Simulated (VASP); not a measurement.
# Sn24HSe24 (a cell with a defect) in VASP: single point with PBE

Aim: the single point of Sn24HSe24 (a cell with a defect) with PBE.

Everything below comes from runs of VASP 6.6.1. Logs are shortened: lines on timing, memory, paths and dates and some standing lists are left out, and cuts for length are marked.

### Step 1. The cell of the first run

The cell holds a defect, 49 atoms: a = 11.812 Å, b = 12.624 Å, c = 9.117 Å, α = 90.00°, β = 90.00°, γ = 90.00°.

### Step 2. Single point, PBE

Contents of INCAR:

```
SYSTEM = Sn24HSe24
  PREC = Accurate
  ENCUT = 400
  EDIFF = 1E-6
  ISMEAR = -1
  SIGMA = 0.01
  LREAL = Auto
  LASPH = .True.
  NELM = 120
  ALGO = Normal
  ISIF = 2
  LWAVE = .False.
  LCHARG = .False.
  GGA = PE
  NBANDS = 270
  NELECT = 482.0
  GGA_COMPAT = .False.
```

Contents of KPOINTS:

```
Automatic mesh
0
Gamma
  1 1 1
  0.25 0.25 0.25
```

Contents of POSCAR:

```
Sn24HSe24
1.0
   11.8119576400      0.0000000000      0.0000000000
    0.0000000000     12.6239530400      0.0000000000
    0.0000000000      0.0000000000      9.1172328900
Sn Se H
24 24 1
Direct
    0.6166319100      0.2434658930      0.1814630623
    0.8762169926      0.0748989637      0.4367769309
    0.3633233483      0.1119781574      0.3060055648
    0.1567357466      0.2602287881      0.0830351719
    0.6229052985      0.2396455366      0.6870723909
    0.8785864559      0.0733052473      0.9428515322
    0.3820322708      0.0770848083      0.7877757524
    0.1160398675      0.2552525338      0.5727630371
    0.6172732939      0.5737407274      0.1833241533
    0.8732323053      0.4077428032      0.4401181859
    0.3645018151      0.4087012985      0.3155489209
    0.1176774454      0.5936886787      0.0626384131
    0.6180881461      0.5751056723      0.6882643095
    0.8822879592      0.4090116609      0.9393345660
    0.3759762891      0.4262216425      0.7959716602
    0.1209627602      0.5896739299      0.5593341819
    0.6190749428      0.9086344795      0.1906386533
    0.8771651843      0.7414216427      0.4407205617
    0.3732206070      0.7531201970      0.3098172476
    0.1228516935      0.9224330099      0.0542556065
    0.6161645869      0.9083794881      0.6814171663
    0.8750392877      0.7428777634      0.9399867376
    0.3731024217      0.7540914458      0.8125927120
    0.1235612288      0.9211530622      0.5584402704
    0.1319721123      0.0828662778      0.2697841582
    0.6420314254      0.0729841118      0.4754145312
    0.3814934101      0.2508955784     -0.0282507865
    0.8515751839      0.2411623356      0.2341266287
    0.1466890631      0.0884894768      0.7683027388
    0.6458302876      0.0728956292      0.9844009809
    0.3525381759      0.2613485641      0.5460397974
    0.8581276964      0.2383151292      0.7356303257
    0.1331656486      0.4384643212      0.2789055661
    0.6393355132      0.4060885670      0.4831467018
    0.3514176165      0.5908463836      0.0214295283
    0.8507187637      0.5736742665      0.2366384654
    0.1386419635      0.4267970566      0.7682342970
    0.6476600436      0.4073255805      0.9761673424
    0.3531105620      0.5927285198      0.5209967824
    0.8529962016      0.5741832196      0.7349913160
    0.1404197382      0.7608061413      0.2647657496
    0.6429292444      0.7394025445      0.4801672890
    0.3554817184      0.9268965088      0.0168414037
    0.8535166064      0.9049494215      0.2336364581
    0.1404365856      0.7595136777      0.7695892037
    0.6413035189      0.7398741084      0.9812752518
    0.3546058264      0.9251013500      0.5077230181
    0.8502971570      0.9073207072      0.7363275767
    0.2938737257      0.2610743235      0.2389640614
```

Potentials or basis: VASP PAW PBE potentials, release 64 (Sn_d, Se, H).

Run with:

```sh
> cat potpaw_PBE.64/Sn_d/POTCAR potpaw_PBE.64/Se/POTCAR potpaw_PBE.64/H/POTCAR > POTCAR
> mpirun -np 1 vasp_std > vasp.out
```

OUTCAR:

```text
SYSTEM = Sn24HSe24
   PREC = Accurate
   ENCUT = 400
   EDIFF = 1E-6
   ISMEAR = -1
   LREAL = Auto
   LASPH = .True.
   NELM = 120
   ISIF = 2
   GGA = PE
   NELECT = 482.0

 ion  position               nearest neighbor table
   1  0.617  0.243  0.181-  38 2.81  28 2.82  30 2.83   3 3.61
   2  0.876  0.075  0.437-  26 2.79  28 2.81  44 2.85  24 3.68
   3  0.363  0.112  0.306-  49 2.14  25 2.78  31 2.89  47 2.99   1 3.61   4 3.69  11 3.75
   4  0.157  0.260  0.083-  49 2.16  25 2.83  27 2.84  33 2.89   3 3.69  11 3.75
   5  0.623  0.240  0.687-  34 2.81  32 2.81  26 2.86   7 3.63
   6  0.879  0.073  0.943-  30 2.78  32 2.82  48 2.84  20 3.60
   7  0.382  0.077  0.788-  27 2.76  29 2.79  43 2.84  47 3.21  31 3.22  21 3.62   5 3.63
   8  0.116  0.255  0.573-  29 2.78  31 2.81  37 2.82  10 3.66
   9  0.617  0.574  0.183-  36 2.80  46 2.81  38 2.85
  10  0.873  0.408  0.440-  34 2.79  36 2.81  28 2.83   8 3.66
  11  0.365  0.409  0.316-  49 2.16  33 2.78  31 2.81  39 2.99   4 3.75   3 3.75
  12  0.118  0.594  0.063-  33 2.79  35 2.79  41 2.81  22 3.61
  13  0.618  0.575  0.688-  40 2.81  42 2.83  34 2.85  15 3.56
  14  0.882  0.409  0.939-  38 2.79  40 2.82  32 2.86
  15  0.376  0.426  0.796-  27 2.73  37 2.81  35 2.94  31 3.10  13 3.56
  16  0.121  0.590  0.559-  39 2.76  37 2.81  45 2.89  33 3.19  18 3.62
  17  0.619  0.909  0.191-  44 2.80  30 2.82  46 2.87  19 3.67
  18  0.877  0.741  0.441-  42 2.79  44 2.81  36 2.84  16 3.62
  19  0.373  0.753  0.310-  41 2.78  39 2.80  47 2.83  17 3.67
  20  0.123  0.922  0.054-  43 2.77  41 2.81  25 2.82   6 3.60
  21  0.616  0.908  0.681-  48 2.81  26 2.82  42 2.83   7 3.62  23 3.67
  22  0.875  0.743  0.940-  46 2.79  48 2.80  40 2.85  12 3.61
  23  0.373  0.754  0.813-  45 2.78  35 2.82  43 2.88  21 3.67
  24  0.124  0.921  0.558-  47 2.77  45 2.81  29 2.86   2 3.68
  25  0.132  0.083  0.270-   3 2.78  20 2.82   4 2.83
  26  0.642  0.073  0.475-   2 2.79  21 2.82   5 2.86
  27  0.381  0.251  0.972-  15 2.73   7 2.76   4 2.84
  28  0.852  0.241  0.234-   2 2.81   1 2.82  10 2.83
[... 7 lines left out ...]
  36  0.851  0.574  0.237-   9 2.80  10 2.81  18 2.84
  37  0.139  0.427  0.768-  16 2.81  15 2.81   8 2.82
  38  0.648  0.407  0.976-  14 2.79   1 2.81   9 2.85
  39  0.353  0.593  0.521-  16 2.76  19 2.80  11 2.99
  40  0.853  0.574  0.735-  13 2.81  14 2.82  22 2.85
  41  0.140  0.761  0.265-  19 2.78  20 2.81  12 2.81
  42  0.643  0.739  0.480-  18 2.79  13 2.83  21 2.83
  43  0.355  0.927  0.017-  20 2.77   7 2.84  23 2.88
  44  0.854  0.905  0.234-  17 2.80  18 2.81   2 2.85
  45  0.140  0.760  0.770-  23 2.78  24 2.81  16 2.89
  46  0.641  0.740  0.981-  22 2.79   9 2.81  17 2.87
  47  0.355  0.925  0.508-  24 2.77  19 2.83   3 2.99   7 3.21
  48  0.850  0.907  0.736-  22 2.80  21 2.81   6 2.84
  49  0.294  0.261  0.239-   3 2.14   4 2.16  11 2.16

  LATTYP: Found a simple orthorhombic cell.
 ALAT       =     9.1172328900
 B/A-ratio  =     1.2955638824
 C/A-ratio  =     1.3846254881

  Lattice vectors:

 A1 = (   0.0000000000,   0.0000000000,   9.1172328900)
 A2 = (  11.8119576400,   0.0000000000,   0.0000000000)
 A3 = (   0.0000000000,  12.6239530400,   0.0000000000)

Analysis of symmetry for initial positions (statically):
=====================================================================
 Subroutine PRICEL returns:
 Original cell was already a primitive cell.

 Routine SETGRP: Setting up the symmetry group for a
 simple orthorhombic supercell.

 Subroutine GETGRP returns: Found  1 space group operations
 (whereof  1 operations were pure point group operations)
 out of a pool of  8 trial point group operations.

The static configuration has the point symmetry C_1 .

Analysis of symmetry for dynamics (positions and initial velocities):
=====================================================================
 Subroutine PRICEL returns:
 Original cell was already a primitive cell.

 Routine SETGRP: Setting up the symmetry group for a
 simple orthorhombic supercell.

 Subroutine GETGRP returns: Found  1 space group operations
 (whereof  1 operations were pure point group operations)
 out of a pool of  8 trial point group operations.

The dynamic configuration has the point symmetry C_1 .

 Subroutine INISYM returns: Found  1 space group operations
 (whereof  1 operations are pure point group operations),
 and found     1 'primitive' translations

----------------------------------------------------------------------------------------

                                     Primitive cell

[... 113 lines left out ...]
----------------------------------------------------------------------------------------

 KPOINTS: Automatic mesh

Automatic generation of k-mesh.
 Grid dimensions read from file:
 generate k-points for:    1    1    1

 Generating k-lattice:

  Cartesian coordinates                     Fractional coordinates (reciprocal lattice)
     0.084659972  0.000000000  0.000000000     1.000000000  0.000000000  0.000000000
     0.000000000  0.079214490  0.000000000     0.000000000  1.000000000  0.000000000
     0.000000000  0.000000000  0.109682402     0.000000000  0.000000000  1.000000000

  Length of vectors
     0.084659972  0.079214490  0.109682402

  Shift w.r.t. Gamma in fractional coordinates (k-lattice)
     0.250000000  0.250000000  0.250000000

 Subroutine IBZKPT returns following result:
 ===========================================

 Found      4 irreducible k-points:

 Following reciprocal coordinates:
            Coordinates               Weight
  0.250000  0.250000  0.250000      2.000000
 -0.250000 -0.250000  0.250000      2.000000
  0.250000 -0.250000 -0.250000      2.000000
 -0.250000  0.250000 -0.250000      2.000000
   k-points           NKPTS =      4   k-points in BZ     NKDIM =      4   number of bands    NBANDS=    270
   number of dos      NEDOS =    301   number of ions     NIONS =     49
   total plane-waves  NPLWV = 403200
   dimension x,y,z NGX =    80 NGY =   84 NGZ =   60
   dimension x,y,z NGXF=   160 NGYF=  168 NGZF=  120
   ions per type =              24  24   1
   NGX,Y,Z   is equivalent  to a cutoff of  11.26, 11.06, 10.94 a.u.
   NGXF,Y,Z  is equivalent  to a cutoff of  22.52, 22.12, 21.88 a.u.
 SYSTEM =  Sn24HSe24
   PREC   = accura    normal or accurate (medium, high low for compatibility)
   ISTART =      0    job   : 0-new  1-cont  2-samecut
   ICHARG =      2    charge: 1-file 2-atom 10-const
   ISPIN  =      1    spin polarized calculation?
   LNONCOLLINEAR =      F non collinear calculations
   LSORBIT =      F    spin-orbit coupling
   LASPH  =      T    aspherical Exc in radial PAW
   ENCUT  =  400.0 eV  29.40 Ry    5.42 a.u.  19.26 20.59 14.87*2*pi/ulx,y,z
   NELM   =    120;   NELMIN=  2; NELMDL= -5     # of ELM steps
   EDIFF  = 0.1E-05   stopping-criterion for ELM
   LREAL  =      T    real-space projection
   EDIFFG = 0.1E-04   stopping-criterion for IOM
   NSW    =      0    number of steps for IOM
   IBRION =     -1    ionic relax: 0-MD 1-quasi-New 2-CG
   NFREE  =      0    steps in history (QN), initial steepest desc. (CG)
   ISIF   =      2    stress and relaxation
   ISYM   =      2    0-nonsym 1-usesym 2-fastsym
   POTIM  = 0.5000    time-step for ionic-motion
   TEBEG  =    0.0;   TEEND  =   0.0 temperature during run
   PSTRESS=    0.0 pullay stress
   NELECT =     482.0000    total number of electrons
   NUPDOWN=      -1.0000    fix difference up-down
   EMIN   =  10.00;   EMAX   =-10.00  energy-range for DOS
   EFERMI =   0.00;   METHOD = LEGACY
   ISMEAR =    -1;   SIGMA  =   0.01  broadening in eV -4-tet -1-fermi 0-gaus
   EFERMI_NEDOS =   21; number of points for ismear=-14 and -15
   IALGO  =     38    algorithm
   IMIX   =      4    mixing-type and parameters
     AMIX     =   0.40;   BMIX     =  1.00
     AMIX_MAG =   1.60;   BMIX_MAG =  1.00
  volume/ion in A,a.u.               =      27.74       187.23
  Fermi-wavevector in a.u.,A,eV,Ry     =   1.158681  2.189589 18.266376  1.342541
  Thomas-Fermi vector in A             =   2.295280
   LORBIT       =      0    0 simple, 1 ext, 2 COOP (PROOUT), +10 PAW based schemes
   GGA     = PE    functional components
   LHFCALC =     F    Hartree Fock is set to
   AEXX    =    0.0000 exact exchange contribution
   IVDW    =     0    specifies the selected vdW correction
   LEPSILON=     F    determine dielectric tensor
   LRPA    =     F    only Hartree local field effects (RPA)
 non-spin polarized calculation
  energy-cutoff  :      400.00
  volume of cell :     1359.50
 maximum number of plane-waves:     24695
 NGX is ok and might be reduce to    80

 number of electron     482.0000002 magnetization

 Free energy of the ion-electron system (eV)
  ---------------------------------------------------
  ext. energy  EPLUGINS =         0.00000000
  ---------------------------------------------------
  free energy    TOTEN  =      -194.15015445 eV

  energy without entropy =     -194.15015445  energy(sigma->0) =     -194.15015445

 E-fermi :   5.0353     XC(G=0):  -9.4420

 val. band max:        4.7342903076   @ k =  -0.2500   0.2500  -0.2500
 cond. band min:       5.9469690628   @ k =   0.2500  -0.2500  -0.2500
 fundamental gap:      1.2126787552
 Fermi energy:         5.0352576173

 k-point     1 :       0.2500    0.2500    0.2500
  band No.  band energies     occupation
      1     -16.5271      2.00000
      2     -16.5251      2.00000
      3     -16.5211      2.00000
      4     -16.5194      2.00000
      5     -16.5150      2.00000
      6     -16.5138      2.00000
[... 1013 lines left out ...]
    252       6.6751      0.00000
    253       6.7549      0.00000
 [bands above 253 left out]

------------------------ aborting loop because EDIFF is reached ----------------------------------------

  FORCE on cell =-STRESS in cart. coord.  units (eV):
  Direction    XX          YY          ZZ          XY          YZ          ZX
  --------------------------------------------------------------------------------------
  -------------------------------------------------------------------------------------
  Total        8.6488372     11.9328620     13.9345773     -0.0403681     -1.7847073     -1.9305012
  in kB       10.1926710     14.0629004     16.4219257     -0.0475738     -2.1032809     -2.2750993
  external PRESSURE =      13.5591657 kB  Pullay stress =       0.0000000 kB

 VOLUME and BASIS-vectors are now :
 -----------------------------------------------------------------------------
  energy-cutoff  :      400.00
  volume of cell :     1359.50
      direct lattice vectors                 reciprocal lattice vectors
    11.811957640  0.000000000  0.000000000     0.084659972  0.000000000  0.000000000
     0.000000000 12.623953040  0.000000000     0.000000000  0.079214490  0.000000000
     0.000000000  0.000000000  9.117232890     0.000000000  0.000000000  0.109682402

 POSITION                                       TOTAL-FORCE (eV/Angst)
 -----------------------------------------------------------------------------------
      7.28363      3.07350      1.65444        -0.007411     -0.024746      0.004431
     10.34984      0.94552      3.98220        -0.012660     -0.015418     -0.002525
      4.29156      1.41361      2.78992        -0.056266     -0.029789      0.036776
      1.85136      3.28512      0.75705         0.054450     -0.019936      0.046808
      7.35773      3.02527      6.26420        -0.004957     -0.030349      0.023906
     10.37783      0.92540      8.59620         0.008397     -0.011879      0.015631
[... 41 lines left out ...]
     10.04367     11.45397      6.71327         0.008973      0.067959     -0.072003
      3.47122      3.29579      2.17869        -0.087123      0.021958     -0.005760
 -----------------------------------------------------------------------------------
    total drift:                                0.003254      0.004395      0.013817

  FREE ENERGIE OF THE ION-ELECTRON SYSTEM (eV)
  ---------------------------------------------------
  free  energy   TOTEN  =      -194.1501544474 eV

  energy  without entropy=     -194.1501544474  energy(sigma->0) =     -194.15015445
```

Run time: 63 min. Hardware: 1 thread of Intel Xeon 8259CL, shared host; peak memory 1.2 GiB.

Results:

| Property | Result |
| --- | --- |
| Free energy | -194.1502 eV |
| Largest force | 0.147 eV/Å |

Forces on the atoms (eV/Å):
```
Sn  -0.007 -0.025  0.004
Sn  -0.013 -0.015 -0.003
Sn  -0.056 -0.030  0.037
Sn   0.054 -0.020  0.047
Sn  -0.005 -0.030  0.024
Sn   0.008 -0.012  0.016
Sn   0.013  0.060 -0.006
Sn   0.007  0.020 -0.044
Sn  -0.030 -0.014  0.026
Sn  -0.007 -0.023 -0.009
Sn   0.003  0.014 -0.054
Sn   0.046  0.041 -0.024
Sn   0.009 -0.020  0.023
Sn  -0.016 -0.030  0.028
Sn  -0.007  0.097 -0.058
Sn  -0.015  0.042 -0.025
Sn  -0.014 -0.045 -0.002
Sn   0.006 -0.024  0.012
Sn   0.038  0.055 -0.007
Sn  -0.027 -0.006 -0.002
Sn  -0.025 -0.018  0.032
Sn  -0.012 -0.044  0.003
Sn   0.030  0.032  0.001
Sn   0.000  0.089 -0.018
Se   0.043 -0.066  0.061
Se   0.003  0.048  0.045
Se   0.010 -0.040 -0.024
Se   0.003  0.053 -0.053
Se  -0.031 -0.096  0.002
Se   0.005  0.055  0.004
Se   0.001 -0.113 -0.076
Se   0.002  0.080 -0.028
Se  -0.001 -0.030  0.096
Se   0.040  0.067  0.020
Se  -0.057 -0.105 -0.059
Se  -0.003  0.063 -0.049
Se   0.087 -0.086  0.082
Se   0.035  0.072  0.046
Se   0.001 -0.024 -0.065
Se  -0.013  0.050 -0.056
Se  -0.002 -0.097  0.032
Se  -0.007  0.063  0.029
Se   0.002 -0.058  0.002
Se  -0.028  0.073 -0.028
Se   0.037 -0.077  0.063
Se   0.021  0.067  0.038
Se  -0.047 -0.083 -0.003
Se   0.009  0.068 -0.072
H   -0.087  0.022 -0.006
```

Caveat: the cell carries a net charge on a neutralising background, which shifts energy and pressure; the cell is charged against a uniform background, so pressure and absolute levels hang on convention; spin-orbit coupling is left out, which moves the levels of the heavy elements.
